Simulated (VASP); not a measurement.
Input of a VASP 6.6.1 run:

Contents of INCAR:

```
SYSTEM = Si
PREC     = Accurate       ! precision mode
ENCUT    = 500            ! plane-wave cutoff, eV
EDIFF    = 1E-6           ! SCF threshold, eV
ISMEAR   = 0              ! smearing method
SIGMA    = 0.1            ! smearing width, eV
LREAL    = .False.        ! projectors in reciprocal space
LASPH    = .True.         ! aspherical terms in the spheres
NELM     = 120            ! most SCF steps
ALGO     = Normal         ! electronic algorithm
ISIF     = 2              ! what is computed and relaxed
LWAVE    = .False.        ! write WAVECAR
LCHARG   = .True.         ! write CHGCAR
GGA      = PE             ! functional
IVDW     = 12             ! dispersion correction
LELF     = .True.         ! ELF
LVHAR    = .True.       
NBANDS   = 11             ! bands
GGA_COMPAT= .False.
```

KPOINTS

```
Automatic mesh
0
Gamma
  6 6 6
  0 0 0
```

POSCAR

```
Si
1.0
    0.0000000000      2.7200000000      2.7200000000
    2.7200000000      0.0000000000      2.7200000000
    2.7200000000      2.7200000000      0.0000000000
Si
2
Direct
    0.0000000000      0.0000000000      0.0000000000
    0.2500000000      0.2500000000      0.2500000000
```

Potentials or basis: VASP PAW PBE potentials, release 64 (Si).

Command:

```bash
$ cat potpaw_PBE.64/Si/POTCAR > POTCAR
$ mpirun -np 1 vasp_std > vasp.out
```

(1) Estimate the band gap on the k mesh.

(2) Predict the dispersion energy per atom.

(3) What does it give for the pressure?

Results:

(1) 0.72 eV (least direct gap 2.56 eV).

(2) -0.313 eV.

(3) -0.9 GPa.

Run time: the PBE+D3(BJ) single point behind this (2 atoms in its input) took 8 s (wall time) on one MPI rank of AMD EPYC (Zen 3). The host was shared with other jobs, which can slow a run.
